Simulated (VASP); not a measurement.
A run of VASP 6.6.1 is set up as follows.

File INCAR:

```
SYSTEM = Ga27P26
ALGO     = Normal         ! electronic algorithm
EDIFF    = 1E-8           ! SCF threshold, eV
ENCUT    = 520            ! plane-wave cutoff, eV
GGA      = PE             ! functional
ISIF     = 2              ! what is computed and relaxed
ISMEAR   = -1             ! smearing method
LASPH    = .TRUE.         ! aspherical terms in the spheres
LCHARG   = .FALSE.        ! write CHGCAR
LEFG     = .TRUE.       
LREAL    = Auto         
LUSENCCL = .FALSE.      
LWAVE    = .FALSE.        ! write WAVECAR
NBANDS   = 272            ! bands
NELECT   = 478.0        
NELM     = 60             ! most SCF steps
PREC     = Accurate       ! precision mode
SIGMA    = 0.01           ! smearing width, eV
```

File KPOINTS:

```
k-points
0
G
  2 2 2
  0 0 0
```

File POSCAR:

```
Ga27P26
1.0
    0.0000000000      8.1757500000      8.1757500000
    8.1757500000      0.0000000000      8.1757500000
    8.1757500000      8.1757500000      0.0000000000
Ga P
27 26
Direct
    0.0000000000      0.0000000000      0.0000000000
    0.0000000000      0.0000000000      0.3333333333
    0.0000000000      0.0000000000      0.6666666667
    0.0000000000      0.3333333333      0.0000000000
    0.0000000000      0.3333333333      0.3333333333
    0.0000000000      0.3333333333      0.6666666667
    0.0000000000      0.6666666667      0.0000000000
    0.0000000000      0.6666666667      0.3333333333
    0.0000000000      0.6666666667      0.6666666667
    0.3333333333      0.0000000000      0.0000000000
    0.3333333333      0.0000000000      0.3333333333
    0.3333333333      0.0000000000      0.6666666667
    0.3333333333      0.3333333333      0.0000000000
    0.3333333333      0.3333333333      0.3333333333
    0.3333333333      0.3333333333      0.6666666667
    0.3333333333      0.6666666667      0.0000000000
    0.3333333333      0.6666666667      0.3333333333
    0.3333333333      0.6666666667      0.6666666667
    0.6666666667      0.0000000000      0.0000000000
    0.6666666667      0.0000000000      0.3333333333
    0.6666666667      0.0000000000      0.6666666667
    0.6666666667      0.3333333333      0.0000000000
    0.6666666667      0.3333333333      0.3333333333
    0.6666666667      0.3333333333      0.6666666667
    0.6666666667      0.6666666667      0.0000000000
    0.6666666667      0.6666666667      0.3333333333
    0.6666666667      0.6666666667      0.6666666667
    0.0833333333      0.0833333333      0.4166666667
    0.0833333333      0.0833333333      0.7500000000
    0.0833333333      0.4166666667      0.0833333333
    0.0833333333      0.4166666667      0.4166666667
    0.0833333333      0.4166666667      0.7500000000
    0.0833333333      0.7500000000      0.0833333333
    0.0833333333      0.7500000000      0.4166666667
    0.0833333333      0.7500000000      0.7500000000
    0.4166666667      0.0833333333      0.0833333333
    0.4166666667      0.0833333333      0.4166666667
    0.4166666667      0.0833333333      0.7500000000
    0.4166666667      0.4166666667      0.0833333333
    0.4166666667      0.4166666667      0.4166666667
    0.4166666667      0.4166666667      0.7500000000
    0.4166666667      0.7500000000      0.0833333333
    0.4166666667      0.7500000000      0.4166666667
    0.4166666667      0.7500000000      0.7500000000
    0.7500000000      0.0833333333      0.0833333333
    0.7500000000      0.0833333333      0.4166666667
    0.7500000000      0.0833333333      0.7500000000
    0.7500000000      0.4166666667      0.0833333333
    0.7500000000      0.4166666667      0.4166666667
    0.7500000000      0.4166666667      0.7500000000
    0.7500000000      0.7500000000      0.0833333333
    0.7500000000      0.7500000000      0.4166666667
    0.7500000000      0.7500000000      0.7500000000
```

Potentials or basis: VASP PAW PBE potentials, release 64 (Ga_d, P).

Run with:

```bash
$ cat potpaw_PBE.64/Ga_d/POTCAR potpaw_PBE.64/P/POTCAR > POTCAR
$ mpirun -np 1 vasp_std > vasp.out
```

Question: Estimate the largest force.

Answer: 0.442 eV/Å.

Electric field gradients, principal values (V/Å²):
```tsv
atom	least	middle	greatest (by size)
1 Ga	-69.559	-69.559	139.118
2 Ga	-69.559	-69.562	139.121
3 Ga	-0.956	-10.906	11.862
4 Ga	-69.559	-69.562	139.121
5 Ga	0.372	1.358	-1.730
6 Ga	0.371	1.356	-1.727
7 Ga	-0.956	-10.906	11.862
8 Ga	0.371	1.356	-1.727
9 Ga	-0.956	-10.908	11.864
10 Ga	-69.559	-69.562	139.121
11 Ga	0.372	1.358	-1.730
12 Ga	0.371	1.356	-1.727
13 Ga	0.372	1.358	-1.730
14 Ga	0.001	0.001	-0.002
15 Ga	0.371	1.358	-1.729
16 Ga	0.371	1.356	-1.727
17 Ga	0.371	1.358	-1.729
18 Ga	0.180	0.182	-0.362
19 Ga	-0.956	-10.906	11.862
20 Ga	0.371	1.356	-1.727
21 Ga	-0.956	-10.908	11.864
22 Ga	0.371	1.356	-1.727
23 Ga	0.371	1.358	-1.729
24 Ga	0.180	0.182	-0.362
25 Ga	-0.956	-10.908	11.864
26 Ga	0.180	0.182	-0.362
27 Ga	0.182	0.182	-0.365
28 P	-12.068	-12.709	24.777
29 P	-12.068	-12.709	24.777
30 P	-12.068	-12.709	24.777
31 P	-0.445	-0.445	0.890
32 P	-12.068	-12.709	24.777
33 P	-12.068	-12.709	24.777
34 P	-12.068	-12.709	24.777
35 P	-0.166	-0.166	0.332
36 P	-12.068	-12.709	24.777
37 P	-0.445	-0.445	0.890
38 P	-12.068	-12.709	24.777
39 P	-0.445	-0.445	0.890
40 P	-0.445	-0.445	0.890
41 P	0.298	0.490	-0.787
42 P	-12.068	-12.709	24.777
43 P	0.298	0.490	-0.787
44 P	0.298	0.490	-0.788
45 P	-12.068	-12.709	24.777
46 P	-12.068	-12.709	24.777
47 P	-0.166	-0.166	0.332
48 P	-12.068	-12.709	24.777
49 P	0.298	0.490	-0.787
50 P	0.298	0.490	-0.788
51 P	-0.166	-0.166	0.332
52 P	0.298	0.490	-0.788
53 P	-0.166	-0.166	0.331
```

Caveat: the cell carries a net charge on a neutralising background, which shifts energy and pressure; the cell differs from its parent crystal (atoms taken out); without QUAD_EFG the Cq values of the log hold for a quadrupole moment of 1 mb, not for the nuclei.

The VASP run behind this (53 atoms in its input) took 6.1 min (wall time) on one NVIDIA H100 GPU, with one MPI rank of AMD EPYC 7R13 (Zen 3). The host and GPU were shared with other jobs.
